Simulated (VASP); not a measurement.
# TiO (Amm2) in VASP: a series of runs

The runs below take TiO through single point, with r2SCAN.

Program: VASP 6.6.1. These are calculated values, not measurements. Logs are shortened: lines on timing, memory, paths and dates and some standing lists are left out, and cuts for length are marked.

## Step 1: The cell of the first run

It takes space group Amm2 (No. 38, orthorhombic). Conventional cell: a = 3.238 Å, b = 3.031 Å, c = 5.250 Å, α = 90.00°, β = 90.00°, γ = 90.00°. Within 2.7 Å of Ti (site symmetry mm2) lie 6 O at 2.08 to 2.58 Å. Within 2.7 Å of O (site symmetry mm2) lie 6 Ti at 2.08 to 2.58 Å.

## Step 2: Single point, r2SCAN (atom 2 (O) moved by (-0.450, +0.000) A along y and z)

Input file POSCAR:

```
TiO
1.0
    3.0309987015      0.0000000000      0.0000000000
   -1.5154993507      2.6249218743      0.0000000000
    0.0000000000      0.0000000000      3.2377000000
Ti O
1 1
Direct
    0.6666666667      0.3333333333      0.0000000000
   -0.0857168368     -0.1714336737      0.5000000000
```

Input file INCAR.step1:

```
SYSTEM = TiO
ALGO = Normal
EDIFF = 1E-5
ENCUT = 660
GGA = PE
GGA_COMPAT = .False.
ISMEAR = 0
LASPH = .True.
LCHARG = .False.
LREAL = .False.
LWAVE = .True.
NBANDS = 16
NELM = 120
PREC = Accurate
SIGMA = 0.03
```

Input file INCAR.step2:

```
SYSTEM = TiO
ALGO = Normal
EDIFF = 1E-6
ENCUT = 660
GGA_COMPAT = .False.
ISIF = 2
ISMEAR = 0
ISTART = 1
LASPH = .True.
LCHARG = .True.
LELF = .True.
LMIXTAU = .True.
LREAL = .False.
LVHAR = .True.
LWAVE = .False.
METAGGA = R2SCAN
NBANDS = 16
NELM = 120
PREC = Accurate
SIGMA = 0.03
```

Input file KPOINTS:

```
k-points
0
Gamma
  12 12 10
  0 0 0
```

Potentials or basis: VASP PAW PBE potentials, release 64 (Ti_sv, O).

Command:

```
> cat potpaw_PBE.64/Ti_sv/POTCAR potpaw_PBE.64/O/POTCAR > POTCAR
> cp INCAR.step1 INCAR
> mpirun -np 1 vasp_std > vasp.out
> cp INCAR.step2 INCAR
> mpirun -np 1 vasp_std > vasp.out
```

OUTCAR:

```text
SYSTEM = TiO
   EDIFF = 1E-6
   ENCUT = 660
   ISIF = 2
   ISMEAR = 0
   ISTART = 1
   LASPH = .True.
   LREAL = .False.
   METAGGA = R2SCAN
   NELM = 120
   PREC = Accurate

 ion  position               nearest neighbor table
   1  0.667  0.333  0.000-   2 2.08   2 2.08
   2  0.914  0.829  0.500-   1 2.08   1 2.08

  LATTYP: Found a hexagonal cell.
 ALAT       =     3.0309987015
 C/A-ratio  =     1.0681957727

  Lattice vectors:

 A1 = (   3.0309987015,   0.0000000000,   0.0000000000)
 A2 = (  -1.5154993507,   2.6249218743,   0.0000000000)
 A3 = (   0.0000000000,   0.0000000000,   3.2377000000)

Analysis of symmetry for initial positions (statically):
=====================================================================
 Subroutine PRICEL returns:
 Original cell was already a primitive cell.

 Routine SETGRP: Setting up the symmetry group for a
 hexagonal supercell.

 Subroutine GETGRP returns: Found  4 space group operations
 (whereof  4 operations were pure point group operations)
 out of a pool of 24 trial point group operations.

The static configuration has the point symmetry C_2v.

Analysis of symmetry for dynamics (positions and initial velocities):
=====================================================================
 Subroutine PRICEL returns:
 Original cell was already a primitive cell.

 Routine SETGRP: Setting up the symmetry group for a
 hexagonal supercell.

 Subroutine GETGRP returns: Found  4 space group operations
 (whereof  4 operations were pure point group operations)
 out of a pool of 24 trial point group operations.

The dynamic configuration has the point symmetry C_2v.

 Subroutine INISYM returns: Found  4 space group operations
 (whereof  4 operations are pure point group operations),
 and found     1 'primitive' translations

----------------------------------------------------------------------------------------

                                     Primitive cell

  volume of cell :      25.7596

  direct lattice vectors                    reciprocal lattice vectors
     3.030998702  0.000000000  0.000000000     0.329924259  0.190481860  0.000000000
    -1.515499351  2.624921874  0.000000000     0.000000000  0.380963719  0.000000000
     0.000000000  0.000000000  3.237700000     0.000000000  0.000000000  0.308861229

  length of vectors
     3.030998702  3.030998701  3.237700000     0.380963719  0.380963719  0.308861229

  position of ions in fractional coordinates (direct lattice)
     0.666666667  0.333333333  0.000000000
     0.914283163  0.828566326  0.500000000

  ion indices of the primitive-cell ions
   primitive index   ion index
                 1           1
                 2           2

----------------------------------------------------------------------------------------

 KPOINTS: k-points

Automatic generation of k-mesh.
 Grid dimensions read from file:
 generate k-points for:   12   12   10

 Generating k-lattice:

  Cartesian coordinates                     Fractional coordinates (reciprocal lattice)
     0.027493688  0.015873488  0.000000000     0.083333333  0.000000000  0.000000000
     0.000000000  0.031746977  0.000000000     0.000000000  0.083333333  0.000000000
     0.000000000  0.000000000  0.030886123     0.000000000  0.000000000  0.100000000

  Length of vectors
     0.031746977  0.031746977  0.030886123

  Shift w.r.t. Gamma in fractional coordinates (k-lattice)
     0.000000000  0.000000000  0.000000000

 Subroutine IBZKPT returns following result:
 ===========================================

 Found    258 irreducible k-points:

 Following reciprocal coordinates:
            Coordinates               Weight
  0.000000  0.000000  0.000000      1.000000
  0.083333  0.000000  0.000000      4.000000
  0.000000  0.083333  0.000000      2.000000
  0.166667  0.000000  0.000000      4.000000
  0.000000  0.166667  0.000000      2.000000
  0.250000  0.000000  0.000000      4.000000
[... 16 lines left out ...]
 -0.083333  0.416667  0.000000      4.000000
 -0.416667  0.333333  0.000000      4.000000
 [... further k-points ...]
   k-points           NKPTS =    258   k-points in BZ     NKDIM =    258   number of bands    NBANDS=     16
   number of dos      NEDOS =    301   number of ions     NIONS =      2
   total plane-waves  NPLWV =  21952
   dimension x,y,z NGX =    28 NGY =   28 NGZ =   28
   dimension x,y,z NGXF=    56 NGYF=   56 NGZF=   56
   ions per type =               1   1
   NGX,Y,Z   is equivalent  to a cutoff of  15.36, 15.36, 14.38 a.u.
   NGXF,Y,Z  is equivalent  to a cutoff of  30.72, 30.72, 28.75 a.u.
 SYSTEM =  TiO
   PREC   = accura    normal or accurate (medium, high low for compatibility)
   ISTART =      1    job   : 0-new  1-cont  2-samecut
   ICHARG =      0    charge: 1-file 2-atom 10-const
   ISPIN  =      1    spin polarized calculation?
   LNONCOLLINEAR =      F non collinear calculations
   LSORBIT =      F    spin-orbit coupling
   LASPH  =      T    aspherical Exc in radial PAW
   ENCUT  =  660.0 eV  48.51 Ry    6.96 a.u.   6.35  6.35  6.78*2*pi/ulx,y,z
   NELM   =    120;   NELMIN=  2; NELMDL=  0     # of ELM steps
   EDIFF  = 0.1E-05   stopping-criterion for ELM
   LREAL  =      F    real-space projection
   EDIFFG = 0.1E-04   stopping-criterion for IOM
   NSW    =      0    number of steps for IOM
   IBRION =     -1    ionic relax: 0-MD 1-quasi-New 2-CG
   NFREE  =      0    steps in history (QN), initial steepest desc. (CG)
   ISIF   =      2    stress and relaxation
   ISYM   =      2    0-nonsym 1-usesym 2-fastsym
   POTIM  = 0.5000    time-step for ionic-motion
   TEBEG  =    0.0;   TEEND  =   0.0 temperature during run
   PSTRESS=    0.0 pullay stress
   NELECT =      18.0000    total number of electrons
   NUPDOWN=      -1.0000    fix difference up-down
   EMIN   =  10.00;   EMAX   =-10.00  energy-range for DOS
   EFERMI =   0.00;   METHOD = LEGACY
   ISMEAR =     0;   SIGMA  =   0.03  broadening in eV -4-tet -1-fermi 0-gaus
   EFERMI_NEDOS =   21; number of points for ismear=-14 and -15
   IALGO  =     38    algorithm
   IMIX   =      4    mixing-type and parameters
     AMIX     =   0.40;   BMIX     =  1.00
     AMIX_MAG =   1.60;   BMIX_MAG =  1.00
  volume/ion in A,a.u.               =      12.88        86.92
  Fermi-wavevector in a.u.,A,eV,Ry     =   1.452734  2.745269 28.714224  2.110436
  Thomas-Fermi vector in A             =   2.570082
   LORBIT       =      0    0 simple, 1 ext, 2 COOP (PROOUT), +10 PAW based schemes
   METAGGA = R2SCAN    functional components
   LHFCALC =     F    Hartree Fock is set to
   AEXX    =    0.0000 exact exchange contribution
   IVDW    =     0    specifies the selected vdW correction
   LEPSILON=     F    determine dielectric tensor
   LRPA    =     F    only Hartree local field effects (RPA)
 non-spin polarized calculation
 Gauss-broadening in eV      SIGMA  =   0.03
  energy-cutoff  :      660.00
  volume of cell :       25.76
 maximum number of plane-waves:      1004
 NGX is ok and might be reduce to    28
   NGX = 13   NGY = 13   NGZ = 13

 number of electron      17.9999999 magnetization

 Free energy of the ion-electron system (eV)
  ---------------------------------------------------
  ext. energy  EPLUGINS =         0.00000000
  ---------------------------------------------------
  free energy    TOTEN  =       -23.12579435 eV

  energy without entropy =      -23.12553405  energy(sigma->0) =      -23.12566420

 E-fermi :   7.5787     XC(G=0): -11.9205

 val. band max:        7.5598883146   @ k =   0.0833   0.0000   0.1000
 cond. band min:       7.5796816833   @ k =   0.0000   0.0000   0.2000
 fundamental gap:      0.0197933688
 Fermi energy:         7.5786769286

 k-point     1 :       0.0000    0.0000    0.0000
  band No.  band energies     occupation
      1     -52.7576      2.00000
      2     -28.0019      2.00000
      3     -27.7240      2.00000
      4     -27.7115      2.00000
      5     -13.3916      2.00000
      6       2.4529      2.00000
[... 8 lines left out ...]
     15      20.7392      0.00000
     16      22.4461      0.00000

 k-point     2 :       0.0833    0.0000    0.0000
  band No.  band energies     occupation
      1     -52.7542      2.00000
      2     -27.9987      2.00000
      3     -27.7421      2.00000
      4     -27.7241      2.00000
      5     -13.3476      2.00000
      6       2.4259      2.00000
[... 8 lines left out ...]
     15      20.8226      0.00000
     16      22.4572      0.00000

 k-point     3 :       0.0000    0.0833    0.0000
  band No.  band energies     occupation
      1     -52.7542      2.00000
      2     -27.9983      2.00000
      3     -27.7500      2.00000
      4     -27.7171      2.00000
      5     -13.3413      2.00000
      6       2.3780      2.00000
[... 8 lines left out ...]
     15      20.7820      0.00000
     16      22.3613      0.00000

 k-point     4 :       0.1667    0.0000    0.0000
  band No.  band energies     occupation
      1     -52.7450      2.00000
      2     -27.9900      2.00000
      3     -27.8080      2.00000
      4     -27.7412      2.00000
      5     -13.2260      2.00000
      6       2.3546      2.00000
[... 8 lines left out ...]
     15      20.6915      0.00000
     16      21.4386      0.00000
[... 324 lines left out ...]
 k-point    22 :       0.3333    0.0833    0.0000
  band No.  band energies     occupation
      1     -52.7134      2.00000
      2     -28.0248      2.00000
      3     -27.9594      2.00000
      4     -27.8049      2.00000
      5     -12.7836      2.00000
      6       0.9322      2.00000
[... 8 lines left out ...]
     15      17.3162      0.00000
     16      20.7496      0.00000

 k-point    23 :      -0.0833    0.4167    0.0000
  band No.  band energies     occupation
      1     -52.7133      2.00000
      2     -28.0436      2.00000
      3     -27.9553      2.00000
      4     -27.7953      2.00000
      5     -12.7112      2.00000
      6       0.5605      2.00000
[... 8 lines left out ...]
     15      17.9606      0.00000
     16      21.0928      0.00000

 k-point    24 :      -0.4167    0.3333    0.0000
  band No.  band energies     occupation
      1     -52.7134      2.00000
      2     -28.0184      2.00000
      3     -27.9605      2.00000
      4     -27.8089      2.00000
      5     -12.8011      2.00000
      6       0.9938      2.00000
[... 8 lines left out ...]
     15      17.1358      0.00000
     16      20.8520      0.00000

 [... further k-points ...]

------------------------ aborting loop because EDIFF is reached ----------------------------------------

  FORCE on cell =-STRESS in cart. coord.  units (eV):
  Direction    XX          YY          ZZ          XY          YZ          ZX
  --------------------------------------------------------------------------------------
  -------------------------------------------------------------------------------------
  Total       -2.7576822     -4.8765354     -6.2265391     -0.0000000      0.0000000      0.0000000
  in kB     -171.5205125   -303.3075554   -387.2742006     -0.0000000      0.0000000      0.0000000
  external PRESSURE =    -287.3674228 kB  Pullay stress =       0.0000000 kB

 VOLUME and BASIS-vectors are now :
 -----------------------------------------------------------------------------
  energy-cutoff  :      660.00
  volume of cell :       25.76
      direct lattice vectors                 reciprocal lattice vectors
     3.030998702  0.000000000  0.000000000     0.329924259  0.190481860  0.000000000
    -1.515499351  2.624921874  0.000000000     0.000000000  0.380963719  0.000000000
     0.000000000  0.000000000  3.237700000     0.000000000  0.000000000  0.308861229

 POSITION                                       TOTAL-FORCE (eV/Angst)
 -----------------------------------------------------------------------------------
      1.51550      0.87497      0.00000        -0.000000     -0.682682      0.000000
      1.51550      2.17492      1.61885         0.000000      0.682682      0.000000
 -----------------------------------------------------------------------------------
    total drift:                               -0.000001     -0.000477      0.000000

  FREE ENERGIE OF THE ION-ELECTRON SYSTEM (eV)
  ---------------------------------------------------
  free  energy   TOTEN  =       -23.1257943482 eV

  energy  without entropy=      -23.1255340505  energy(sigma->0) =      -23.12566420
```

Run time: 13 min. Hardware: 1 thread of Intel Xeon 8259CL, shared host; peak memory 0.29 GiB.

What came out:

```yaml
Free_energy: -23.1258 eV
Pressure: -28.7 GPa
Largest_force: 0.683 eV/Å
Band_gap_on_the_k_mesh: zero (bands 9 and 10 overlap by 0.44 eV)
```

Forces in eV/Å, atoms in the order of the input:
```
Ti   0.000 -0.683  0.000
O    0.000  0.683  0.000
```

Stress tensor (GPa, compression positive):
```
-17.15   0.00   0.00
  0.00 -30.33   0.00
  0.00   0.00 -38.73
```

Caveat: the cell differs from its parent crystal (atom 2 (O) moved by (-0.450, +0.000) A along y and z); the stress differs along the axes, from -39 to -17 GPa; the PAW data sets were made with another functional, which shifts forces and pressure a little; semilocal functionals often make such compounds metallic where correlation or magnetic order opens a gap, which also shifts bond lengths.

## Step 3: Single point, r2SCAN (atom 2 (O) moved by (+0.450, +0.000) A along y and z)

Edit POSCAR of step 2 so:

```diff
@@ -9,2 +9,2 @@
     0.6666666667      0.3333333333      0.0000000000
-   -0.0857168368     -0.1714336737      0.5000000000
+    0.0857168368      0.1714336737      0.5000000000
```

Input file INCAR.step1:

```
SYSTEM = TiO
PREC     = Accurate       ! precision mode
ENCUT    = 660            ! plane-wave cutoff, eV
ISMEAR   = 0              ! smearing method
SIGMA    = 0.03           ! smearing width, eV
LREAL    = .False.        ! projectors in reciprocal space
LASPH    = .True.         ! aspherical terms in the spheres
NELM     = 120            ! most SCF steps
NBANDS   = 16             ! bands
GGA      = PE             ! functional
ALGO     = Normal         ! electronic algorithm
EDIFF    = 1E-5           ! SCF threshold, eV
LWAVE    = .True.         ! write WAVECAR
LCHARG   = .False.        ! write CHGCAR
GGA_COMPAT= .False.
```

Input file INCAR.step2:

```
SYSTEM = TiO
PREC     = Accurate       ! precision mode
ENCUT    = 660            ! plane-wave cutoff, eV
EDIFF    = 1E-6           ! SCF threshold, eV
ISMEAR   = 0              ! smearing method
SIGMA    = 0.03           ! smearing width, eV
LREAL    = .False.        ! projectors in reciprocal space
LASPH    = .True.         ! aspherical terms in the spheres
NELM     = 120            ! most SCF steps
ALGO     = Normal         ! electronic algorithm
ISIF     = 2              ! what is computed and relaxed
LWAVE    = .False.        ! write WAVECAR
LCHARG   = .True.         ! write CHGCAR
METAGGA  = R2SCAN         ! meta-GGA
LMIXTAU  = .True.       
LELF     = .True.         ! ELF
LVHAR    = .True.       
NBANDS   = 16             ! bands
ISTART   = 1            
GGA_COMPAT= .False.
```

Input file KPOINTS:

```
Automatic mesh
0
Gamma
  12 12 10
  0 0 0
```

Potentials or basis: VASP PAW PBE potentials, release 64 (Ti_sv, O).

Command:

```
> cat potpaw_PBE.64/Ti_sv/POTCAR potpaw_PBE.64/O/POTCAR > POTCAR
> cp INCAR.step1 INCAR
> mpirun -np 1 vasp_std > vasp.out
> cp INCAR.step2 INCAR
> mpirun -np 1 vasp_std > vasp.out
```

It took 14 min on 1 thread of Intel Xeon 8259CL, shared host; peak memory 0.28 GiB.

The run converged. Its results:

```yaml
Free_energy: -23.1048 eV
Pressure: -33.2 GPa
Largest_force: 0.770 eV/Å
Band_gap_on_the_k_mesh: zero (bands 9 and 10 overlap by 0.24 eV)
```

Forces in eV/Å, atoms in the order of the input:
```
Ti   0.000  0.770  0.000
O    0.000 -0.770  0.000
```

Stress tensor (GPa, compression positive):
```
-41.61   0.00   0.00
  0.00 -12.83   0.00
  0.00   0.00 -45.15
```

Levels at points of the mesh, in eV from the Fermi level:
| k point | band 7 | band 8 | band 9 | band 10 | band 11 | band 12 |
| --- | --- | --- | --- | --- | --- | --- |
| (0.00, 0.00, 0.00) | -4.02 | -3.91 | -2.49 | -0.07 | 0.30 | 1.45 |
| (0.50, 0.00, 0.00) | -5.85 | -4.70 | -0.89 | 1.26 | 1.68 | 2.27 |
| (0.00, 0.50, 0.00) | -4.71 | -4.37 | -1.58 | 0.78 | 1.14 | 1.24 |
| (0.00, 0.00, 0.50) | -4.83 | -3.21 | -0.99 | 0.06 | 0.83 | 1.19 |
| (0.50, 0.00, 0.50) | -6.00 | -4.23 | -1.64 | 0.66 | 1.78 | 2.14 |
| (0.00, 0.50, 0.50) | -6.51 | -5.46 | 0.13 | 1.43 | 1.87 | 2.13 |

Caveat: the cell differs from its parent crystal (atom 2 (O) moved by (+0.450, +0.000) A along y and z); the stress differs along the axes, from -45 to -13 GPa; the PAW data sets were made with another functional, which shifts forces and pressure a little; semilocal functionals often make such compounds metallic where correlation or magnetic order opens a gap, which also shifts bond lengths.

The gap in the log of VASP goes by the Fermi energy; the results here count the filled bands.